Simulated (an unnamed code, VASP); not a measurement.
## GaAs in VASP and in the unnamed code

```xyz
2
Lattice="0.1101 2.8298 2.8298 2.8298 0.1101 2.8298 2.8298 2.8298 0.1101" Properties=species:S:1:pos:R:3 pbc="T T T"
Ga    0.0163    0.0163    0.0163
As    1.4261    1.4261    1.4261
```

Change from the starting cell: epitaxial_111 strain -4.0%.

Alike in both runs: task single point; functional PBE; k mesh 8 × 8 × 8; occupations fermi-dirac, width 0.02 eV; no spin polarisation.

|  | VASP | unnamed code |
| --- | --- | --- |
| version | VASP 6.6.1 | unnamed code |
| potentials or method | VASP PAW PBE potentials, release 64 (Ga_d, As_d) | plane waves, PAW |
| plane-wave cutoff (eV) | 510 | 420 |
| valence electrons in the cell | 28 | 28 |

VASP gave:

```
pressure (GPa)                                                : 8.2
traceless stress, the component that is largest in VASP (GPa) : -2.50
rms of the force components (eV/Å)                            : 0.024
```

**Question.** Estimate the unnamed code's values.

**Answer.** Pressure (GPa): 8.2; traceless stress, the component that is largest in VASP (GPa): -2.50; rms of the force components (eV/Å): 0.025.

Atom by atom the forces differ by 0.001 eV/Å (rms over components).

Run times:

|  | VASP | unnamed code |
| --- | --- | --- |
| wall time | not given | 2.2 s |
| run on | 1 core | 2 threads |
| processor | Intel Xeon Platinum 8259CL (Skylake/Cascade Lake) | AMD EPYC 7R13 (Zen 3) |
| launch command | `mpirun -np 1 vasp_std > vasp.out` | `dft run input.yaml --threads 2 --pin off --max-ram 29491MiB --backend cpu --events-out ev --progress --plain --runs-dir out` |

Each run was timed once on a shared host, so it is rough. A time includes anything else that the run computed. The unnamed code was a development build.
